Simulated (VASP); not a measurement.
# Al15N15O (a cell with a defect) in VASP: further runs, part 2 of 2

VASP 6.6.1.

## Step 3: Single point, PBE

INCAR

```
ALGO = Normal ; EDIFF = 1E-7
ENCUT = 520 ; GGA = PE
ISIF = 2 ; ISMEAR = 0
LASPH = True ; LCHARG = False
LREAL = Auto ; LWAVE = False
NBANDS = 84 ; NELM = 60
PREC = Accurate ; SIGMA = 0.01
```

KPOINTS

```
Automatic mesh
0
Gamma
  1 1 1
  0.25 0.25 0.25
```

POSCAR

```
Al15N15O
1.0
    6.2595139102      0.0000000601      0.0000000000
   -3.1297570100      5.4208980298      0.0000000000
    0.0000000000      0.0000000000     10.0348065900
Al O N
15 1 15
Direct
    0.3288431937      0.1713945077      0.2518704495
    0.3284545480      0.1715625235      0.7510502711
    0.1642186799      0.3357551597      0.9997101441
    0.3461558176      0.6815884301      0.2448939279
    0.1817722137      0.8505488011      0.5025220743
    0.3299279358      0.6574114950      0.7498933910
    0.1683155783      0.8362426836      1.0008603188
    0.8184101748      0.1540824125      0.2446346482
    0.6497135539      0.3182110854      0.5023576064
    0.8425487486      0.1699592259      0.7500101162
    0.6637450847      0.3318240848      1.0008325186
    0.8360016706      0.6644350238      0.2470588292
    0.6891285104      0.8111826870      0.5166673918
    0.8396000345      0.6603500072      0.7530558793
    0.6682534278      0.8316557574      0.9948391613
    0.3295482736      0.1705584576      0.4358000514
    0.1619783699      0.3379370031      0.1987216454
    0.3309486995      0.1689510905      0.9432521521
    0.1673575158      0.3326097599      0.6971678455
    0.4286232690      0.7986563845      0.4249573404
    0.1691520142      0.8381222232      0.1908327587
    0.3320853331      0.6706781685      0.9426192053
    0.1733207420      0.8352066454      0.6889562292
    0.7007393336      0.0708883012      0.4243536531
    0.6621036227      0.3314264285      0.1907713922
    0.8290963471      0.1677939603      0.9426870775
    0.6647266131      0.3263157751      0.6888654008
    0.8472097317      0.6528756577      0.4396075601
    0.6733713788      0.8268553175      0.1824519149
    0.8350145839      0.6648682668      0.9403778241
    0.6729683297      0.8267193452      0.6987035315
```

Potentials or basis: VASP PAW PBE potentials, release 64 (Al, O, N).

On the command line:

```console
$ cat potpaw_PBE.64/Al/POTCAR potpaw_PBE.64/O/POTCAR potpaw_PBE.64/N/POTCAR > POTCAR
$ mpirun -np 1 vasp_std > vasp.out
```

OUTCAR:

```text
EDIFF = 1E-7
   ENCUT = 520
   GGA = PE
   ISIF = 2
   ISMEAR = 0
   LASPH = True
   LREAL = Auto
   NELM = 60
   PREC = Accurate

 ion  position               nearest neighbor table
   1  0.329  0.171  0.252-  16 1.85  17 1.88  21 1.91  25 1.91   9 3.06   5 3.06   3 3.10  11 3.11
                             7 3.11   8 3.12   4 3.12  12 3.13  12 3.13   4 3.14   8 3.14
   2  0.328  0.172  0.751-  19 1.83  27 1.93  23 1.93  18 1.93  10 3.04   6 3.04   5 3.04   9 3.04
                             3 3.07  11 3.10   7 3.10  14 3.13  14 3.13   6 3.22  10 3.22
   3  0.164  0.336  1.000-  18 1.89  22 1.90  26 1.90  17 2.00  10 3.05   6 3.05   2 3.07   8 3.09
                             4 3.09   1 3.10   7 3.12  11 3.12  15 3.13  15 3.13  11 3.14   7 3.14
   4  0.346  0.682  0.245-  29 1.88  21 1.89  20 1.92  17 1.92   8 2.96   7 3.04  15 3.06   3 3.09
                            12 3.12   1 3.12  12 3.14   1 3.14   5 3.15   8 3.30  13 3.31
   5  0.182  0.851  0.503-  16 1.86  23 1.87  20 1.90  28 1.93   9 2.93  13 2.97   2 3.04   1 3.06
                             6 3.10  14 3.13   4 3.15  12 3.18  13 3.31   9 3.33
   6  0.330  0.657  0.750-  19 1.84  23 1.91  31 1.93  22 1.94   2 3.04  13 3.05  10 3.05   3 3.05
                            15 3.07  14 3.08   5 3.10   7 3.12  14 3.18  10 3.21   2 3.22
   7  0.168  0.836  0.001-  22 1.88  18 1.89  30 1.91  21 1.91   4 3.04  12 3.06  14 3.06   2 3.10
                            11 3.10   1 3.11  15 3.12   3 3.12   6 3.12   3 3.14  15 3.14  11 3.16
   8  0.818  0.154  0.245-  29 1.88  25 1.89  24 1.92  17 1.92   4 2.96  11 3.04  15 3.06   3 3.09
                             1 3.12  12 3.12  12 3.14   1 3.14   9 3.15   4 3.30  13 3.31
   9  0.650  0.318  0.502-  16 1.86  27 1.87  24 1.90  28 1.93   5 2.93  13 2.97   2 3.04   1 3.06
                            10 3.10  14 3.13   8 3.15  12 3.18  13 3.31   5 3.33
  10  0.843  0.170  0.750-  19 1.84  27 1.91  31 1.93  26 1.94   2 3.04  13 3.05   6 3.05   3 3.05
                            15 3.07  14 3.08   9 3.10  11 3.12  14 3.18   6 3.21   2 3.22
  11  0.664  0.332  0.001-  26 1.88  18 1.89  30 1.90  25 1.91   8 3.04  12 3.06  14 3.06   2 3.10
                             7 3.10   1 3.11  15 3.12   3 3.12  10 3.12   3 3.14  15 3.15   7 3.16
  12  0.836  0.664  0.247-  29 1.88  25 1.89  21 1.89  28 1.94   7 3.06  11 3.06  15 3.11   4 3.12
                             8 3.12   1 3.13   1 3.13  13 3.14   8 3.14   4 3.14   5 3.18   9 3.18
  13  0.689  0.811  0.517-  31 1.83  20 1.84  24 1.84  28 1.88  14 2.88   5 2.97   9 2.97  10 3.05
                             6 3.05  12 3.14   9 3.31   5 3.31   4 3.31   8 3.31
  14  0.840  0.660  0.753-  30 1.88  31 1.89  23 1.92  27 1.92  13 2.88  15 3.06  11 3.06   7 3.06
                             6 3.08  10 3.08   5 3.13   9 3.13   2 3.13   2 3.13  10 3.18   6 3.18
  15  0.668  0.832  0.995-  29 1.88  30 1.89  26 1.90  22 1.90  14 3.06   8 3.06   4 3.06  10 3.07
                             6 3.07  12 3.11  11 3.12   7 3.12   3 3.13   3 3.13   7 3.14  11 3.15
  16  0.330  0.171  0.436-   1 1.85   5 1.86   9 1.86
  17  0.162  0.338  0.199-   1 1.88   8 1.92   4 1.92   3 2.00
  18  0.331  0.169  0.943-   7 1.89  11 1.89   3 1.89   2 1.93
  19  0.167  0.333  0.697-   2 1.83   6 1.84  10 1.84
  20  0.429  0.799  0.425-  24 1.70  13 1.84   5 1.90   4 1.92
  21  0.169  0.838  0.191-   4 1.89  12 1.89   7 1.91   1 1.91
  22  0.332  0.671  0.943-   7 1.88  15 1.90   3 1.90   6 1.94
  23  0.173  0.835  0.689-   5 1.87   6 1.91  14 1.92   2 1.93
  24  0.701  0.071  0.424-  20 1.70  13 1.84   9 1.90   8 1.92
  25  0.662  0.331  0.191-   8 1.89  12 1.89  11 1.91   1 1.91
  26  0.829  0.168  0.943-  11 1.88  15 1.90   3 1.90  10 1.94
  27  0.665  0.326  0.689-   9 1.87  10 1.91  14 1.92   2 1.93
  28  0.847  0.653  0.440-  13 1.88   9 1.93   5 1.93  12 1.94
  29  0.673  0.827  0.182-  12 1.88  15 1.88   8 1.88   4 1.88
  30  0.835  0.665  0.940-  14 1.88  15 1.89  11 1.90   7 1.91
  31  0.673  0.827  0.699-  13 1.83  14 1.89   6 1.93  10 1.93

  LATTYP: Found a hexagonal cell.
 ALAT       =     6.2595139102
 C/A-ratio  =     1.6031287308

  Lattice vectors:

 A1 = (   6.2595139102,   0.0000000601,   0.0000000000)
 A2 = (  -3.1297570100,   5.4208980298,   0.0000000000)
 A3 = (   0.0000000000,   0.0000000000,  10.0348065900)

Analysis of symmetry for initial positions (statically):
[... 158 lines left out ...]
   ISPIN  =      1    spin polarized calculation?
   LNONCOLLINEAR =      F non collinear calculations
   LSORBIT =      F    spin-orbit coupling
   LASPH  =      T    aspherical Exc in radial PAW
   ENCUT  =  520.0 eV  38.22 Ry    6.18 a.u.  11.64 11.64 18.66*2*pi/ulx,y,z
   NELM   =     60;   NELMIN=  2; NELMDL= -5     # of ELM steps
   EDIFF  = 0.1E-06   stopping-criterion for ELM
   LREAL  =      T    real-space projection
   EDIFFG = 0.1E-05   stopping-criterion for IOM
   NSW    =      0    number of steps for IOM
   IBRION =     -1    ionic relax: 0-MD 1-quasi-New 2-CG
   NFREE  =      0    steps in history (QN), initial steepest desc. (CG)
   ISIF   =      2    stress and relaxation
   ISYM   =      2    0-nonsym 1-usesym 2-fastsym
   POTIM  = 0.5000    time-step for ionic-motion
   TEBEG  =    0.0;   TEEND  =   0.0 temperature during run
   PSTRESS=    0.0 pullay stress
   NELECT =     126.0000    total number of electrons
   NUPDOWN=      -1.0000    fix difference up-down
   EMIN   =  10.00;   EMAX   =-10.00  energy-range for DOS
   EFERMI =   0.00;   METHOD = LEGACY
   ISMEAR =     0;   SIGMA  =   0.01  broadening in eV -4-tet -1-fermi 0-gaus
   EFERMI_NEDOS =   21; number of points for ismear=-14 and -15
   IALGO  =     38    algorithm
   IMIX   =      4    mixing-type and parameters
     AMIX     =   0.40;   BMIX     =  1.00
     AMIX_MAG =   1.60;   BMIX_MAG =  1.00
  volume/ion in A,a.u.               =      10.98        74.12
  Fermi-wavevector in a.u.,A,eV,Ry     =   1.175325  2.221043 18.794944  1.381389
  Thomas-Fermi vector in A             =   2.311708
   LORBIT       =      0    0 simple, 1 ext, 2 COOP (PROOUT), +10 PAW based schemes
   GGA     = PE    functional components
   LHFCALC =     F    Hartree Fock is set to
   AEXX    =    0.0000 exact exchange contribution
   IVDW    =     0    specifies the selected vdW correction
   LEPSILON=     F    determine dielectric tensor
   LRPA    =     F    only Hartree local field effects (RPA)
 non-spin polarized calculation
 Gauss-broadening in eV      SIGMA  =   0.01
  energy-cutoff  :      520.00
  volume of cell :      340.50
 maximum number of plane-waves:      9148
 NGX is ok and might be reduce to    48

 number of electron     126.0000006 magnetization

 Free energy of the ion-electron system (eV)
  ---------------------------------------------------
  ext. energy  EPLUGINS =         0.00000000
  ---------------------------------------------------
  free energy    TOTEN  =      -229.68908955 eV

  energy without entropy =     -229.68908955  energy(sigma->0) =     -229.68908955

 E-fermi :   6.2235     XC(G=0): -10.5810

 val. band max:        6.1239963882   @ k =   0.5000  -0.2500   0.2500
 cond. band min:       8.6844994082   @ k =  -0.2500  -0.2500   0.2500
 fundamental gap:      2.5605030200
 Fermi energy:         6.2235149619

 k-point     1 :       0.2500    0.2500    0.2500
  band No.  band energies     occupation
      1     -12.5552      2.00000
      2     -10.5291      2.00000
      3      -8.9414      2.00000
      4      -8.6411      2.00000
      5      -8.3414      2.00000
      6      -8.2363      2.00000
[... 457 lines left out ...]
     74      12.2844      0.00000
     75      12.3799      0.00000
 [bands above 75 left out]

------------------------ aborting loop because EDIFF is reached ----------------------------------------

  FORCE on cell =-STRESS in cart. coord.  units (eV):
  Direction    XX          YY          ZZ          XY          YZ          ZX
  --------------------------------------------------------------------------------------
  -------------------------------------------------------------------------------------
  Total       -0.3512539     -7.0865590      8.2736135     -5.8133898     -1.1127141      1.9283760
  in kB       -1.6527643    -33.3445708     38.9300497    -27.3538948     -5.2356826      9.0736377
  external PRESSURE =       1.3109048 kB  Pullay stress =       0.0000000 kB

 VOLUME and BASIS-vectors are now :
 -----------------------------------------------------------------------------
  energy-cutoff  :      520.00
  volume of cell :      340.50
      direct lattice vectors                 reciprocal lattice vectors
     6.259513910  0.000000060  0.000000000     0.159756813  0.092235641  0.000000000
    -3.129757010  5.420898030  0.000000000    -0.000000002  0.184471279  0.000000000
     0.000000000  0.000000000 10.034806590     0.000000000  0.000000000  0.099653141

 POSITION                                       TOTAL-FORCE (eV/Angst)
 -----------------------------------------------------------------------------------
      1.52198      0.92911      2.52747         0.074009     -0.043577     -0.019938
      1.51902      0.93002      7.53664         0.107510     -0.063739      0.045235
     -0.02290      1.82009     10.03190        -0.107204      0.057788     -0.007059
      0.03356      3.69482      2.45746         0.104095     -0.123158     -0.047213
     -1.52421      4.61074      5.04271        -0.177245      0.017989      0.004843
      0.00765      3.56376      7.52504         0.092464     -0.097586      0.015169
[... 23 lines left out ...]
      3.14591      3.60418      9.43651         0.209962     -0.109030      0.014263
      1.62502      4.48156      7.01135        -0.136031      0.098054     -0.115556
 -----------------------------------------------------------------------------------
    total drift:                                0.005455     -0.000903      0.021123

  FREE ENERGIE OF THE ION-ELECTRON SYSTEM (eV)
  ---------------------------------------------------
  free  energy   TOTEN  =      -229.6890895535 eV

  energy  without entropy=     -229.6890895535  energy(sigma->0) =     -229.68908955
```

Run time: 2.8 min. Hardware: 1 thread of Intel Xeon 6975P-C (Granite Rapids), shared host; peak memory 0.47 GiB.

Results:

| Item | Value |
| --- | --- |
| Free energy | -229.6891 eV |
| Pressure | 0.1 GPa |
| Largest force | 0.266 eV/Å |
| Band gap on the k mesh | 2.56 eV |

Forces in eV/Å, atoms in the order of the input:
```
Al   0.074 -0.044 -0.020
Al   0.108 -0.064  0.045
Al  -0.107  0.058 -0.007
Al   0.104 -0.123 -0.047
Al  -0.177  0.018  0.005
Al   0.092 -0.098  0.015
Al  -0.112  0.081 -0.015
Al   0.154 -0.036 -0.052
Al  -0.105  0.135  0.013
Al   0.132 -0.038  0.005
Al  -0.130  0.047 -0.012
Al   0.107 -0.062  0.036
Al   0.134 -0.077  0.099
Al   0.144 -0.096 -0.013
Al  -0.135  0.073  0.029
O    0.138 -0.080 -0.003
N   -0.198  0.127  0.008
N    0.176 -0.097  0.034
N   -0.234  0.125 -0.019
N   -0.026 -0.103 -0.072
N   -0.179  0.077  0.025
N    0.194 -0.098 -0.021
N   -0.149  0.059  0.042
N    0.078  0.089  0.016
N   -0.152  0.102  0.026
N    0.194 -0.113 -0.022
N   -0.130  0.119  0.043
N    0.064 -0.033  0.012
N   -0.131  0.063 -0.049
N    0.210 -0.109  0.014
N   -0.136  0.098 -0.116
```

Caveat: the k points lie up to 0.58 Å⁻¹ apart.

## Step 4: Single point, PBE

INCAR

```
PREC = Accurate
ENCUT = 520
EDIFF = 1E-7
ISMEAR = 0
SIGMA = 0.01
LREAL = Auto
LASPH = T
NELM = 100
ALGO = Normal
ISIF = 2
LWAVE = F
LCHARG = T
GGA = PE
LELF = T
LVHAR = T
NBANDS = 84
NELECT = 128.0
```

KPOINTS is that of step 3.

POSCAR

```
Al15N15O
1.0
    6.2595139128      0.0000000578      0.0000000000
   -3.1297570064      5.4208980350      0.0000000000
    0.0000000000      0.0000000000     10.0348065929
Al O N
15 1 15
Direct
    0.3327612402      0.1672482169      0.2522982703
    0.3303288376      0.1697257775      0.7487824117
    0.1660809004      0.3339120823      0.9925718447
    0.3325547866      0.6629680207      0.2579225529
    0.1695057152      0.8266769205      0.4968209826
    0.3297315887      0.6611231813      0.7451987401
    0.1670790711      0.8338330675      1.0017325290
    0.8370106211      0.1674334394      0.2578940604
    0.6735378787      0.3305784373      0.4968143613
    0.8388368732      0.1702048637      0.7451925827
    0.6662140774      0.3329794364      1.0017141880
    0.8323011523      0.6676377832      0.2514965431
    0.6613058317      0.8386522574      0.4973345845
    0.8321258194      0.6679878835      0.7469265650
    0.6650223435      0.8349857018      1.0000847339
    0.3453949060      0.1548398085      0.4332520064
    0.1691420850      0.3308664745      0.1864542298
    0.3348795742      0.1651439162      0.9421638693
    0.1680864469      0.3318418247      0.7127690955
    0.3409022006      0.6843485618      0.4376688130
    0.1660287252      0.8316956042      0.1905772851
    0.3330736059      0.6737681213      0.9408973766
    0.1677324972      0.8351462305      0.6881178327
    0.8156531603      0.1589824775      0.4376460909
    0.6681731735      0.3338043693      0.1905539087
    0.8262019514      0.1668896514      0.9408794559
    0.6650237350      0.3323333013      0.6881336214
    0.8311474805      0.6688554482      0.4398303390
    0.6685159034      0.8313700299      0.1877971270
    0.8319164071      0.6681004168      0.9389220880
    0.6670647407      0.8327333645      0.6919342205
```

On the command line:

```console
$ cat potpaw_PBE.64/Al/POTCAR potpaw_PBE.64/O/POTCAR potpaw_PBE.64/N/POTCAR > POTCAR
$ mpirun -np 1 vasp_std > vasp.out
```

Run time: 2.7 min. Hardware: 1 thread of Intel Xeon 6975P-C (Granite Rapids), shared host; peak memory 0.47 GiB.

It converged, with:

| Quantity | Value |
| --- | --- |
| Free energy | -216.8317 eV |
| Largest force | 0.284 eV/Å |

Forces on the atoms (eV/Å):
```
Al   0.077 -0.049  0.018
Al   0.155 -0.086  0.011
Al  -0.128  0.073 -0.009
Al   0.125 -0.053 -0.014
Al  -0.102  0.092  0.013
Al   0.113 -0.077 -0.011
Al  -0.120  0.083  0.000
Al   0.111 -0.087 -0.013
Al  -0.130  0.040  0.017
Al   0.123 -0.065 -0.010
Al  -0.133  0.057 -0.001
Al   0.087 -0.052  0.026
Al  -0.070  0.036  0.015
Al   0.160 -0.096  0.005
Al  -0.123  0.068  0.019
O    0.147 -0.091  0.016
N   -0.199  0.112  0.027
N    0.197 -0.113  0.044
N   -0.243  0.144 -0.027
N    0.123 -0.091 -0.017
N   -0.144  0.103 -0.029
N    0.205 -0.110 -0.027
N   -0.168  0.088  0.088
N    0.139 -0.054 -0.017
N   -0.156  0.085 -0.027
N    0.199 -0.121 -0.024
N   -0.170  0.100  0.086
N    0.103 -0.056 -0.018
N   -0.158  0.095 -0.005
N    0.175 -0.099 -0.006
N   -0.195  0.124 -0.131
```

Levels at points of the mesh, in eV from the Fermi level:
```tsv
k point	band 62	band 63	band 64	band 65	band 66	band 67
(0.25, 0.25, 0.25)	-1.08	-0.93	-0.30	3.91	4.31	4.49
```

Caveat: the k points lie up to 0.58 Å⁻¹ apart; the cell carries a net charge on a neutralising background, which shifts energy and pressure; the cell is charged against a uniform background, so pressure and absolute levels hang on convention.
